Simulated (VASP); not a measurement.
# P (Fd-3m) in VASP: further runs, part 2 of 2

VASP 6.6.1.

## 3. Relaxation of cell and atoms, PBE

This run uses another cell than the first one, of 31.43 Å³/atom.

The input, INCAR:

```
SYSTEM = P
PREC = Accurate ; ENCUT = 600
EDIFF = 1E-7 ; ISMEAR = 0
SIGMA = 0.1 ; LREAL = .FALSE.
LASPH = .TRUE. ; NELM = 100
ALGO = Normal ; ISIF = 3
LWAVE = .FALSE. ; LCHARG = .FALSE.
GGA = PE ; IBRION = 2
NSW = 90 ; EDIFFG = -0.04
```

The input, KPOINTS:

```
Automatic mesh
0
G
  6 6 6
  0 0 0
```

The input, POSCAR:

```
P
1.0
    0.0000000000      3.1559886380      3.1559886380
    3.1559886380      0.0000000000      3.1559886380
    3.1559886380      3.1559886380      0.0000000000
P
2
Direct
    0.5000000000      0.5000000000      0.5000000000
    0.7500000000      0.7500000000      0.7500000000
```

Potentials or basis: VASP PAW PBE potentials, release 64 (P).

On the command line:

```sh
cat potpaw_PBE.64/P/POTCAR > POTCAR
mpirun -np 1 vasp_std > vasp.out
```

OUTCAR:

```text
SYSTEM = P
   PREC = Accurate
   ENCUT = 600
   EDIFF = 1E-7
   ISMEAR = 0
   LREAL = .FALSE.
   LASPH = .TRUE.
   NELM = 100
   ISIF = 3
   GGA = PE
   IBRION = 2
   NSW = 90
   EDIFFG = -0.04

 ion  position               nearest neighbor table
   1  0.500  0.500  0.500-   2 2.73   2 2.73   2 2.73   2 2.73
   2  0.750  0.750  0.750-   1 2.73   1 2.73   1 2.73   1 2.73

  LATTYP: Found a face centered cubic cell.
 ALAT       =     6.3119772760

  Lattice vectors:

 A1 = (   0.0000000000,   3.1559886380,   3.1559886380)
 A2 = (   3.1559886380,   0.0000000000,   3.1559886380)
 A3 = (   3.1559886380,   3.1559886380,   0.0000000000)

Analysis of symmetry for initial positions (statically):
=====================================================================
 Subroutine PRICEL returns:
 Original cell was already a primitive cell.

 Routine SETGRP: Setting up the symmetry group for a
 face centered cubic supercell.

 Subroutine GETGRP returns: Found 48 space group operations
 (whereof 24 operations were pure point group operations)
 out of a pool of 48 trial point group operations.

The static configuration has the point symmetry T_d .
 The point group associated with its full space group is O_h .

Analysis of symmetry for dynamics (positions and initial velocities):
=====================================================================
 Subroutine PRICEL returns:
 Original cell was already a primitive cell.

 Routine SETGRP: Setting up the symmetry group for a
 face centered cubic supercell.

 Subroutine GETGRP returns: Found 48 space group operations
 (whereof 24 operations were pure point group operations)
 out of a pool of 48 trial point group operations.

The dynamic configuration has the point symmetry T_d .
 The point group associated with its full space group is O_h .

 Subroutine INISYM returns: Found 48 space group operations
 (whereof 24 operations are pure point group operations),
 and found     1 'primitive' translations

----------------------------------------------------------------------------------------

                                     Primitive cell

  volume of cell :      62.8690

  direct lattice vectors                    reciprocal lattice vectors
     0.000000000  3.155988638  3.155988638    -0.158428961  0.158428961  0.158428961
     3.155988638  0.000000000  3.155988638     0.158428961 -0.158428961  0.158428961
     3.155988638  3.155988638  0.000000000     0.158428961  0.158428961 -0.158428961

  length of vectors
     4.463241935  4.463241935  4.463241935     0.274407009  0.274407009  0.274407009

  position of ions in fractional coordinates (direct lattice)
     0.500000000  0.500000000  0.500000000
     0.750000000  0.750000000  0.750000000

  ion indices of the primitive-cell ions
   primitive index   ion index
                 1           1
                 2           2

----------------------------------------------------------------------------------------

 KPOINTS: Automatic mesh

Automatic generation of k-mesh.
 Grid dimensions read from file:
 generate k-points for:    6    6    6

 Generating k-lattice:

[... 21 lines left out ...]
  0.500000  0.000000  0.000000      4.000000
  0.166667  0.166667  0.000000      6.000000
  0.333333  0.166667  0.000000     24.000000
[... 8 lines left out ...]
 -0.333333  0.333333  0.166667     24.000000
 -0.333333  0.500000  0.166667     12.000000
   k-points           NKPTS =     16   k-points in BZ     NKDIM =     16   number of bands    NBANDS=      9
   number of dos      NEDOS =    301   number of ions     NIONS =      2
   total plane-waves  NPLWV =  46656
   dimension x,y,z NGX =    36 NGY =   36 NGZ =   36
   dimension x,y,z NGXF=    72 NGYF=   72 NGZF=   72
   ions per type =               2
   NGX,Y,Z   is equivalent  to a cutoff of  13.41, 13.41, 13.41 a.u.
   NGXF,Y,Z  is equivalent  to a cutoff of  26.82, 26.82, 26.82 a.u.
 SYSTEM =  P
   PREC   = accura    normal or accurate (medium, high low for compatibility)
   ISTART =      0    job   : 0-new  1-cont  2-samecut
   ICHARG =      2    charge: 1-file 2-atom 10-const
   ISPIN  =      1    spin polarized calculation?
   LNONCOLLINEAR =      F non collinear calculations
   LSORBIT =      F    spin-orbit coupling
   LASPH  =      T    aspherical Exc in radial PAW
   ENCUT  =  600.0 eV  44.10 Ry    6.64 a.u.   8.91  8.91  8.91*2*pi/ulx,y,z
   NELM   =    100;   NELMIN=  2; NELMDL= -5     # of ELM steps
   EDIFF  = 0.1E-06   stopping-criterion for ELM
   LREAL  =      F    real-space projection
   EDIFFG = -.4E-01   stopping-criterion for IOM
   NSW    =     90    number of steps for IOM
   IBRION =      2    ionic relax: 0-MD 1-quasi-New 2-CG
   NFREE  =      1    steps in history (QN), initial steepest desc. (CG)
   ISIF   =      3    stress and relaxation
   ISYM   =      2    0-nonsym 1-usesym 2-fastsym
   POTIM  = 0.5000    time-step for ionic-motion
   TEBEG  =    0.0;   TEEND  =   0.0 temperature during run
   PSTRESS=    0.0 pullay stress
   NELECT =      10.0000    total number of electrons
   NUPDOWN=      -1.0000    fix difference up-down
   EMIN   =  10.00;   EMAX   =-10.00  energy-range for DOS
   EFERMI =   0.00;   METHOD = LEGACY
   ISMEAR =     0;   SIGMA  =   0.10  broadening in eV -4-tet -1-fermi 0-gaus
   EFERMI_NEDOS =   21; number of points for ismear=-14 and -15
   IALGO  =     38    algorithm
   IMIX   =      4    mixing-type and parameters
     AMIX     =   0.40;   BMIX     =  1.00
     AMIX_MAG =   1.60;   BMIX_MAG =  1.00
  volume/ion in A,a.u.               =      31.43       212.13
  Fermi-wavevector in a.u.,A,eV,Ry     =   0.887012  1.676209 10.704927  0.786790
  Thomas-Fermi vector in A             =   2.008254
   LORBIT       =      0    0 simple, 1 ext, 2 COOP (PROOUT), +10 PAW based schemes
   GGA     = PE    functional components
   LHFCALC =     F    Hartree Fock is set to
   AEXX    =    0.0000 exact exchange contribution
   IVDW    =     0    specifies the selected vdW correction
   LEPSILON=     F    determine dielectric tensor
   LRPA    =     F    only Hartree local field effects (RPA)
 conjugate gradient relaxation of ions
 non-spin polarized calculation
 Gauss-broadening in eV      SIGMA  =   0.10
  energy-cutoff  :      600.00
  volume of cell :       62.87
 maximum number of plane-waves:      2126
   NGX = 17   NGY = 17   NGZ = 17

--------------------------------------- Ionic step        1  -------------------------------------------

 number of electron      10.0000001 magnetization

 Free energy of the ion-electron system (eV)
  ---------------------------------------------------
  ext. energy  EPLUGINS =         0.00000000
  ---------------------------------------------------
  free energy    TOTEN  =        -8.74629709 eV

  energy without entropy =       -8.74438586  energy(sigma->0) =       -8.74534147

------------------------ aborting loop because EDIFF is reached ----------------------------------------

  FORCE on cell =-STRESS in cart. coord.  units (eV):
  Direction    XX          YY          ZZ          XY          YZ          ZX
  --------------------------------------------------------------------------------------
  -------------------------------------------------------------------------------------
  Total       -4.0221646     -4.0221646     -4.0221646      0.0000000      0.0000000      0.0000000
  in kB     -102.5024221   -102.5024221   -102.5024221      0.0000000      0.0000000      0.0000000
  external PRESSURE =    -102.5024221 kB  Pullay stress =       0.0000000 kB
[... 23 lines left out ...]
--------------------------------------- Ionic step        2  -------------------------------------------

 number of electron      10.0000000 magnetization

 E-fermi :   4.9303     XC(G=0):  -8.9998

 val. band max:        4.8734556164   @ k =  -0.3333   0.3333   0.1667
 cond. band min:       4.9545560152   @ k =   0.0000   0.0000   0.0000
 fundamental gap:      0.0811003989
 Fermi energy:         4.9302968253

 k-point     1 :       0.0000    0.0000    0.0000
  band No.  band energies     occupation
      1      -9.3211      2.00000
      2       0.4407      2.00000
      3       2.0232      2.00000
      4       2.0232      2.00000
      5       2.0232      2.00000
      6       4.9546      0.73154
      7       4.9546      0.73154
      8       4.9546      0.73154
      9      10.5300      0.00000
[... 249 lines left out ...]
--------------------------------------- Ionic step        4  -------------------------------------------

 number of electron      10.0000000 magnetization

 Free energy of the ion-electron system (eV)
  ---------------------------------------------------
  ext. energy  EPLUGINS =         0.00000000
  ---------------------------------------------------
  free energy    TOTEN  =        -9.54380945 eV

  energy without entropy =       -9.52317720  energy(sigma->0) =       -9.53349332

 E-fermi :   5.8139     XC(G=0):  -9.3285

 val. band max:        5.7958641279   @ k =   0.5000   0.3333   0.1667
 cond. band min:       5.8257665083   @ k =   0.3333   0.1667   0.0000
 fundamental gap:      0.0299023804
 Fermi energy:         5.8138902408

 k-point     1 :       0.0000    0.0000    0.0000
  band No.  band energies     occupation
      1      -9.1386      2.00000
      2       1.7642      2.00000
      3       2.5940      2.00000
      4       2.5940      2.00000
      5       2.5940      2.00000
      6       5.6467      1.98194
      7       5.6467      1.98194
      8       5.6467      1.98194
      9      11.4432      0.00000
[... 207 lines left out ...]
  FREE ENERGIE OF THE ION-ELECTRON SYSTEM (eV)
  ---------------------------------------------------
  free  energy   TOTEN  =        -9.5438094455 eV

  energy  without entropy=       -9.5231772005  energy(sigma->0) =       -9.53349332

 reached required accuracy - stopping structural energy minimisation
```

CONTCAR:

```text
P
   1.00000000000000
     0.0000000000000000    2.7783717892073123    2.7783717892073123
     2.7783717892073123    0.0000000000000000    2.7783717892073123
     2.7783717892073123    2.7783717892073123    0.0000000000000000
  P
     2
Direct
     0.5000000000000000    0.5000000000000000    0.5000000000000000
     0.7500000000000000    0.7500000000000000    0.7500000000000000

  0.00000000E+00  0.00000000E+00  0.00000000E+00
  0.00000000E+00  0.00000000E+00  0.00000000E+00
```

It took 15 s on 1 thread of Intel Xeon 6975P-C (Granite Rapids), shared host; peak memory 0.2 GiB.

Results:

```
Free energy                           : -9.5438 eV
Relaxed volume                        : 21.45 Å³/atom
Relaxed cell                          : a = 3.929 Å, b = 3.929 Å, c = 3.929 Å, α = 60.00°, β = 60.00°, γ = 60.00°
Space group after relaxing (to 0.1 Å) : Fd-3m (No. 227)
Energy gained by relaxing             : 398.8 meV/atom
Ionic steps                           : 4
Pressure after relaxing               : 0.0 GPa
Band gap on the k mesh                : zero (bands 5 and 6 overlap by 1.49 eV)
```

Step by step:
```csv
step,energy change (eV),largest force (eV/Å),pressure (GPa),volume (Å³)
1,0.0000,0.0000,-10.25,62.87
2,-0.7675,0.0000,-2.74,46.29
3,-0.7948,0.0000,-0.86,43.89
4,-0.7975,0.0000,0.01,42.89
```

Final structure:
```xyz
2
Lattice="0.0000 2.7784 2.7784 2.7784 0.0000 2.7784 2.7784 2.7784 0.0000" Properties=species:S:1:pos:R:3 pbc="T T T"
P     2.7784    2.7784    2.7784
P     4.1676    4.1676    4.1676
```

Levels at points of the mesh, in eV from the Fermi level:
```csv
k point,band 1,band 2,band 3,band 4,band 5,band 6,band 7,band 8,band 9
"(0.00, 0.00, 0.00)",-14.95,-4.05,-3.22,-3.22,-3.22,-0.17,-0.17,-0.17,5.63
"(0.50, 0.00, 0.00)",-13.18,-10.00,-4.22,-4.22,-2.71,1.08,1.08,5.19,7.78
"(0.50, 0.50, 0.00)",-11.52,-11.52,-5.44,-5.44,-1.35,-1.35,5.21,5.21,7.98
```

Caveat: the volume moved by over 15 % at a fixed basis, so the end points are rough.

## 4. Single point, PBE

This run uses another cell than the first one, of 20.60 Å³/atom.

The input, INCAR:

```
SYSTEM = P
PREC     = Accurate       ! precision mode
ENCUT    = 520            ! plane-wave cutoff, eV
EDIFF    = 1E-7           ! SCF threshold, eV
ISMEAR   = 0              ! smearing method
SIGMA    = 0.1            ! smearing width, eV
LREAL    = .FALSE.        ! projectors in reciprocal space
LASPH    = .TRUE.         ! aspherical terms in the spheres
NELM     = 60             ! most SCF steps
ALGO     = Normal         ! electronic algorithm
ISIF     = 2              ! what is computed and relaxed
LWAVE    = .FALSE.        ! write WAVECAR
LCHARG   = .TRUE.         ! write CHGCAR
GGA      = PE             ! functional
LELF     = .TRUE.         ! ELF
LVHAR    = .TRUE.       
NBANDS   = 12             ! bands
```

The input, KPOINTS:

```
Automatic mesh
0
G
  18 18 18
  0 0 0
```

The input, POSCAR:

```
P
1.0
    0.0000000000      2.7411396666      2.7411396666
    2.7411396666      0.0000000000      2.7411396666
    2.7411396666      2.7411396666      0.0000000000
P
2
Direct
    0.0000000000      0.0000000000      0.0000000000
    0.2500000000      0.2500000000      0.2500000000
```

On the command line:

```sh
cat potpaw_PBE.64/P/POTCAR > POTCAR
mpirun -np 1 vasp_std > vasp.out
```

Run time: 35 s. Hardware: 1 thread of Intel Xeon 6975P-C (Granite Rapids), shared host; peak memory 0.21 GiB.

It converged, with:

```
Free energy            : -9.6473 eV
Pressure               : -0.1 GPa
Band gap on the k mesh : zero (bands 5 and 6 overlap by 2.45 eV)
```

Levels at points of the mesh, in eV from the Fermi level:
```csv
k point,band 1,band 2,band 3,band 4,band 5,band 6,band 7,band 8,band 9,band 10
"(0.00, 0.00, 0.00)",-14.98,-3.44,-3.03,-3.03,-3.03,0.10,0.10,0.10,6.01,6.84
"(0.50, 0.00, 0.00)",-13.12,-9.89,-4.06,-4.06,-2.36,1.35,1.35,5.70,8.22,8.48
"(0.50, 0.50, 0.00)",-11.41,-11.41,-5.34,-5.34,-1.13,-1.13,5.76,5.76,8.56,8.56
```

## 5. The runs side by side

```tsv
task	cell	k mesh	cutoff (eV)	gap on the mesh (eV)	pressure (GPa)
single point	a = 3.932 Å, angles 60.0°, 2 atoms	6 × 6 × 6	520	none	-0.1
relaxation of cell and atoms	relaxed from a = 4.463 Å, angles 60.0°, 2 atoms	6 × 6 × 6	600	none	0.0
single point	a = 3.877 Å, angles 60.0°, 2 atoms	18 × 18 × 18	520	none	-0.1
```

Alike in all rows: level PBE; potentials or basis VASP PAW PBE potentials, release 64 (P); no spin polarisation; smearing gaussian 0.1 eV.

Caveats: the volume moved by over 15 % at a fixed basis, so the end points are rough (at least some runs).

Absolute energies hang on the potentials; compare differences alone.

The gap in the log of VASP goes by the Fermi energy; the results here count the filled bands.